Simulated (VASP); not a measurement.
# FeO (R-3m) in VASP: single point with PBE

Aim: the single point of FeO with PBE.

Everything below comes from runs of VASP 6.6.1. Logs are shortened: lines on timing, memory, paths and dates and some standing lists are left out, and cuts for length are marked.

## 1. The cell of the first run

The structure is trigonal, space group R-3m (No. 166). Conventional cell: a = 3.035 Å, b = 3.035 Å, c = 7.547 Å, α = 90.00°, β = 90.00°, γ = 120.00°. Fe (site symmetry -3m) has 6 O at 2.16 Å within 2.9 Å. O (site symmetry -3m) has 6 Fe at 2.16 Å within 2.9 Å.

## 2. Single point, PBE, collinear spin, ferromagnetic start

Input file INCAR:

```
SYSTEM = FeO
PREC = Accurate
ENCUT = 600
EDIFF = 1E-6
ISMEAR = 0
SIGMA = 0.1
LREAL = .False.
LASPH = .True.
NELM = 200
ALGO = Normal
ISIF = 2
LWAVE = .False.
LCHARG = .False.
ISPIN = 2
MAGMOM = 4 0
LORBIT = 11
LMAXMIX = 4
GGA = PE
NBANDS = 18
GGA_COMPAT = .False.
```

Input file KPOINTS:

```
regular mesh
0
Gamma
  6 6 6
  0 0 0
```

Input file POSCAR:

```
FeO
1.0
    1.5176810000      0.8762340000      2.5157930000
   -1.5176810000      0.8762340000      2.5157930000
    0.0000000000     -1.7524680000      2.5157930000
Fe O
1 1
Direct
    0.0000000000      0.0000000000      0.0000000000
    0.5000000000      0.5000000000      0.5000000000
```

Potentials or basis: VASP PAW PBE potentials, release 64 (Fe, O).

The run is started by

```
$ cat potpaw_PBE.64/Fe/POTCAR potpaw_PBE.64/O/POTCAR > POTCAR
$ mpirun -np 1 vasp_std > vasp.out
```

OUTCAR:

```text
SYSTEM = FeO
   PREC = Accurate
   ENCUT = 600
   EDIFF = 1E-6
   ISMEAR = 0
   LREAL = .False.
   LASPH = .True.
   NELM = 200
   ISIF = 2
   ISPIN = 2
   LORBIT = 11
   GGA = PE

 ion  position               nearest neighbor table
   1  0.000  0.000  0.000-   2 2.16   2 2.16   2 2.16   2 2.16   2 2.16   2 2.16
   2  0.500  0.500  0.500-   1 2.16   1 2.16   1 2.16   1 2.16   1 2.16   1 2.16

  LATTYP: Found a trigonal (rhomboedric) cell.
 ALAT       =     3.0660000097
 COS(alpha) =     0.5099425722

  Lattice vectors:

 A1 = (   1.5176810000,   0.8762340000,   2.5157930000)
 A2 = (  -1.5176810000,   0.8762340000,   2.5157930000)
 A3 = (   0.0000000000,  -1.7524680000,   2.5157930000)

Analysis of symmetry for initial positions (statically):
=====================================================================
 Subroutine PRICEL returns:
 Original cell was already a primitive cell.

 Routine SETGRP: Setting up the symmetry group for a
 trigonal (rhombohedral) supercell.

 Subroutine GETGRP returns: Found 12 space group operations
 (whereof 12 operations were pure point group operations)
 out of a pool of 12 trial point group operations.

The static configuration has the point symmetry D_3d.

Analysis of symmetry for dynamics (positions and initial velocities):
=====================================================================
 Subroutine PRICEL returns:
 Original cell was already a primitive cell.

 Routine SETGRP: Setting up the symmetry group for a
 trigonal (rhombohedral) supercell.

 Subroutine GETGRP returns: Found 12 space group operations
 (whereof 12 operations were pure point group operations)
 out of a pool of 12 trial point group operations.

The dynamic configuration has the point symmetry D_3d.

Analysis of structural, dynamic, and magnetic symmetry:
=====================================================================
 Subroutine PRICEL returns:
 Original cell was already a primitive cell.

 Routine SETGRP: Setting up the symmetry group for a
 trigonal (rhombohedral) supercell.

 Subroutine GETGRP returns: Found 12 space group operations
 (whereof 12 operations were pure point group operations)
 out of a pool of 12 trial point group operations.

The overall configuration has the point symmetry D_3d.

 Subroutine INISYM returns: Found 12 space group operations
 (whereof 12 operations are pure point group operations),
 and found     1 'primitive' translations

----------------------------------------------------------------------------------------

                                     Primitive cell

  volume of cell :      20.0737

  direct lattice vectors                    reciprocal lattice vectors
     1.517681000  0.876234000  2.515793000     0.329449996  0.190207943  0.132496328
    -1.517681000  0.876234000  2.515793000    -0.329449996  0.190207943  0.132496328
     0.000000000 -1.752468000  2.515793000     0.000000000 -0.380415886  0.132496328

  length of vectors
     3.066000010  3.066000010  3.066000409     0.402829540  0.402829540  0.402829397

  position of ions in fractional coordinates (direct lattice)
     0.000000000  0.000000000  0.000000000
     0.500000000  0.500000000  0.500000000

  ion indices of the primitive-cell ions
   primitive index   ion index
                 1           1
                 2           2

----------------------------------------------------------------------------------------

 KPOINTS: regular mesh

Automatic generation of k-mesh.
 Grid dimensions read from file:
 generate k-points for:    6    6    6

 Generating k-lattice:

  Cartesian coordinates                     Fractional coordinates (reciprocal lattice)
     0.054908333  0.031701324  0.022082721     0.166666667  0.000000000  0.000000000
    -0.054908333  0.031701324  0.022082721     0.000000000  0.166666667  0.000000000
     0.000000000 -0.063402648  0.022082721     0.000000000  0.000000000  0.166666667

  Length of vectors
     0.067138257  0.067138257  0.067138233

  Shift w.r.t. Gamma in fractional coordinates (k-lattice)
     0.000000000  0.000000000  0.000000000

 Subroutine IBZKPT returns following result:
 ===========================================

 Found     32 irreducible k-points:

 Following reciprocal coordinates:
            Coordinates               Weight
  0.000000  0.000000  0.000000      1.000000
  0.166667 -0.000000 -0.000000      6.000000
  0.333333  0.000000  0.000000      6.000000
  0.500000  0.000000  0.000000      3.000000
  0.166667  0.166667 -0.000000      6.000000
  0.333333  0.166667  0.000000     12.000000
[... 16 lines left out ...]
  0.500000  0.500000  0.166667      6.000000
 -0.333333  0.500000  0.166667     12.000000
 [... further k-points ...]
   k-points           NKPTS =     32   k-points in BZ     NKDIM =     32   number of bands    NBANDS=     18
   number of dos      NEDOS =    301   number of ions     NIONS =      2
   total plane-waves  NPLWV =  13824
   dimension x,y,z NGX =    24 NGY =   24 NGZ =   24
   dimension x,y,z NGXF=    48 NGYF=   48 NGZF=   48
   ions per type =               1   1
   NGX,Y,Z   is equivalent  to a cutoff of  13.01, 13.01, 13.01 a.u.
   NGXF,Y,Z  is equivalent  to a cutoff of  26.03, 26.03, 26.03 a.u.
 SYSTEM =  FeO
   PREC   = accura    normal or accurate (medium, high low for compatibility)
   ISTART =      0    job   : 0-new  1-cont  2-samecut
   ICHARG =      2    charge: 1-file 2-atom 10-const
   ISPIN  =      2    spin polarized calculation?
   LNONCOLLINEAR =      F non collinear calculations
   LSORBIT =      F    spin-orbit coupling
   LASPH  =      T    aspherical Exc in radial PAW
   ENCUT  =  600.0 eV  44.10 Ry    6.64 a.u.   6.12  6.12  6.12*2*pi/ulx,y,z
   NELM   =    200;   NELMIN=  2; NELMDL= -5     # of ELM steps
   EDIFF  = 0.1E-05   stopping-criterion for ELM
   LREAL  =      F    real-space projection
   EDIFFG = 0.1E-04   stopping-criterion for IOM
   NSW    =      0    number of steps for IOM
   IBRION =     -1    ionic relax: 0-MD 1-quasi-New 2-CG
   NFREE  =      0    steps in history (QN), initial steepest desc. (CG)
   ISIF   =      2    stress and relaxation
   ISYM   =      2    0-nonsym 1-usesym 2-fastsym
   POTIM  = 0.5000    time-step for ionic-motion
   TEBEG  =    0.0;   TEEND  =   0.0 temperature during run
   PSTRESS=    0.0 pullay stress
   NELECT =      14.0000    total number of electrons
   NUPDOWN=      -1.0000    fix difference up-down
   EMIN   =  10.00;   EMAX   =-10.00  energy-range for DOS
   EFERMI =   0.00;   METHOD = LEGACY
   ISMEAR =     0;   SIGMA  =   0.10  broadening in eV -4-tet -1-fermi 0-gaus
   EFERMI_NEDOS =   21; number of points for ismear=-14 and -15
   IALGO  =     38    algorithm
   IMIX   =      4    mixing-type and parameters
     AMIX     =   0.40;   BMIX     =  1.00
     AMIX_MAG =   1.60;   BMIX_MAG =  1.00
  volume/ion in A,a.u.               =      10.04        67.73
  Fermi-wavevector in a.u.,A,eV,Ry     =   1.451806  2.743516 28.677553  2.107741
  Thomas-Fermi vector in A             =   2.569261
   LORBIT       =     11    0 simple, 1 ext, 2 COOP (PROOUT), +10 PAW based schemes
   GGA     = PE    functional components
   LHFCALC =     F    Hartree Fock is set to
   AEXX    =    0.0000 exact exchange contribution
   IVDW    =     0    specifies the selected vdW correction
   LEPSILON=     F    determine dielectric tensor
   LRPA    =     F    only Hartree local field effects (RPA)
 spin polarized calculation
 Gauss-broadening in eV      SIGMA  =   0.10
  energy-cutoff  :      600.00
  volume of cell :       20.07
 maximum number of plane-waves:       682
   NGX = 13   NGY = 13   NGZ = 13

 number of electron      13.9999999 magnetization       4.0009771

 Free energy of the ion-electron system (eV)
  ---------------------------------------------------
  ext. energy  EPLUGINS =         0.00000000
  ---------------------------------------------------
  free energy    TOTEN  =       -14.92552872 eV

  energy without entropy =      -14.91650556  energy(sigma->0) =      -14.92101714

 E-fermi :   6.1824     XC(G=0): -12.1503

 val. band max:        6.1822988127   @ k =   0.1667   0.1667  -0.0000
 cond. band min:       6.2329630233   @ k =  -0.3333   0.5000   0.3333
 fundamental gap:      0.0506642107
 Fermi energy:         6.1823765845

 spin component 1

 k-point     1 :       0.0000    0.0000    0.0000
  band No.  band energies     occupation
      1     -14.5187      1.00000
      2       2.2547      1.00000
      3       2.3173      1.00000
      4       2.3173      1.00000
      5       2.3341      1.00000
      6       2.4287      1.00000
[... 10 lines left out ...]
     17      26.8610      0.00000
     18      29.9022      0.00000

 k-point     2 :       0.1667   -0.0000   -0.0000
  band No.  band energies     occupation
      1     -14.2558      1.00000
      2       0.4728      1.00000
      3       0.9044      1.00000
      4       0.9779      1.00000
      5       2.4771      1.00000
      6       2.5200      1.00000
[... 10 lines left out ...]
     17      29.7536      0.00000
     18      32.9110      0.00000

 k-point     3 :       0.3333    0.0000    0.0000
  band No.  band energies     occupation
      1     -13.6723      1.00000
      2      -1.6391      1.00000
      3      -0.1300      1.00000
      4      -0.0455      1.00000
      5       2.8710      1.00000
      6       2.9212      1.00000
[... 412 lines left out ...]
 k-point    23 :       0.5000    0.5000    0.1667
  band No.  band energies     occupation
      1     -13.3892      1.00000
      2      -1.2394      1.00000
      3      -0.0082      1.00000
      4       0.6117      1.00000
      5       2.1828      1.00000
      6       3.2444      1.00000
[... 10 lines left out ...]
     17      34.7011      0.00000
     18      35.2214      0.00000

 k-point    24 :      -0.3333    0.5000    0.1667
  band No.  band energies     occupation
      1     -13.3044      1.00000
      2      -0.9117      1.00000
      3      -0.1508      1.00000
      4      -0.0751      1.00000
      5       2.7270      1.00000
      6       3.2295      1.00000
[... 10 lines left out ...]
     17      35.1963      0.00000
     18      35.9567      0.00000

 [... further k-points ...]

 spin component 2

 k-point     1 :       0.0000    0.0000    0.0000
  band No.  band energies     occupation
      1     -13.9900      1.00000
      2       2.8846      1.00000
      3       2.9828      1.00000
      4       2.9828      1.00000
      5       5.3837      1.00000
      6       5.4652      1.00000
[... 10 lines left out ...]
     17      28.4559      0.00000
     18      30.9831      0.00000

 k-point     2 :       0.1667   -0.0000   -0.0000
  band No.  band energies     occupation
      1     -13.7238      1.00000
      2       1.2996      1.00000
      3       2.2273      1.00000
      4       2.3169      1.00000
      5       5.6838      1.00000
      6       5.7241      1.00000
[... 10 lines left out ...]
     17      30.8061      0.00000
     18      34.1662      0.00000

 k-point     3 :       0.3333    0.0000    0.0000
  band No.  band energies     occupation
      1     -13.1325      1.00000
      2      -0.8668      1.00000
      3       1.3313      1.00000
      4       1.4248      1.00000
      5       6.2361      0.22351
      6       6.2939      0.05740
[... 412 lines left out ...]
 k-point    23 :       0.5000    0.5000    0.1667
  band No.  band energies     occupation
      1     -12.8133      1.00000
      2      -0.6187      1.00000
      3       0.8870      1.00000
      4       1.6204      1.00000
      5       4.8729      1.00000
      6       6.7994      0.00000
[... 10 lines left out ...]
     17      35.3967      0.00000
     18      36.0716      0.00000

 k-point    24 :      -0.3333    0.5000    0.1667
  band No.  band energies     occupation
      1     -12.7235      1.00000
      2      -0.3298      1.00000
      3       0.7093      1.00000
      4       0.9220      1.00000
      5       5.3740      1.00000
      6       6.6142      0.00000
[... 10 lines left out ...]
     17      35.9375      0.00000
     18      36.2783      0.00000

 [... further k-points ...]

------------------------ aborting loop because EDIFF is reached ----------------------------------------

  FORCE on cell =-STRESS in cart. coord.  units (eV):
  Direction    XX          YY          ZZ          XY          YZ          ZX
  --------------------------------------------------------------------------------------
  -------------------------------------------------------------------------------------
  Total       -0.0448508     -0.0448509     -0.1476263      0.0000000     -0.0000000      0.0000000
  in kB       -3.5797611     -3.5797650    -11.7827723      0.0000000     -0.0000000      0.0000000
  external PRESSURE =      -6.3140995 kB  Pullay stress =       0.0000000 kB

 VOLUME and BASIS-vectors are now :
 -----------------------------------------------------------------------------
  energy-cutoff  :      600.00
  volume of cell :       20.07
      direct lattice vectors                 reciprocal lattice vectors
     1.517681000  0.876234000  2.515793000     0.329449996  0.190207943  0.132496328
    -1.517681000  0.876234000  2.515793000    -0.329449996  0.190207943  0.132496328
     0.000000000 -1.752468000  2.515793000     0.000000000 -0.380415886  0.132496328

 POSITION                                       TOTAL-FORCE (eV/Angst)
 -----------------------------------------------------------------------------------
      0.00000      0.00000      0.00000        -0.000000     -0.000000      0.000000
      0.00000      0.00000      3.77369         0.000000      0.000000      0.000000
 -----------------------------------------------------------------------------------
    total drift:                               -0.000000      0.000000     -0.000000

  FREE ENERGIE OF THE ION-ELECTRON SYSTEM (eV)
  ---------------------------------------------------
  free  energy   TOTEN  =       -14.9255287245 eV

  energy  without entropy=      -14.9165055607  energy(sigma->0) =      -14.92101714

 total charge

# of ion       s       p       d       tot
------------------------------------------
    1        0.287   0.357   6.083   6.726
    2        1.553   3.439   0.000   4.992
--------------------------------------------------
tot          1.839   3.796   6.083  11.718

 magnetization (x)

# of ion       s       p       d       tot
------------------------------------------
    1        0.028   0.021   3.573   3.622
    2        0.030   0.269   0.000   0.299
--------------------------------------------------
tot          0.057   0.290   3.573   3.920
```

It took 28 s on 1 thread of Intel Xeon 8481C, shared host; peak memory 0.16 GiB.

Results:

```
Free energy                                           : -14.9255 eV
Pressure                                              : -0.6 GPa
Band gap on the k mesh                                : zero (filled and empty bands overlap)
Net moment                                            : 4.00 μB per cell
Site moments                                          : Fe +3.62; O +0.30 μB
Valence electrons inside the program's atomic spheres : Fe 6.73; O 4.99
```

Caveat: the k points lie up to 0.42 Å⁻¹ apart, too coarse for converged energies and pressures of a metal; a cell with one magnetic atom can't hold antiferromagnetic order, which such compounds often take; semilocal functionals often make such compounds metallic where correlation or magnetic order opens a gap, which also shifts bond lengths.

The gap in the log of VASP goes by the Fermi energy; the results here count the filled bands.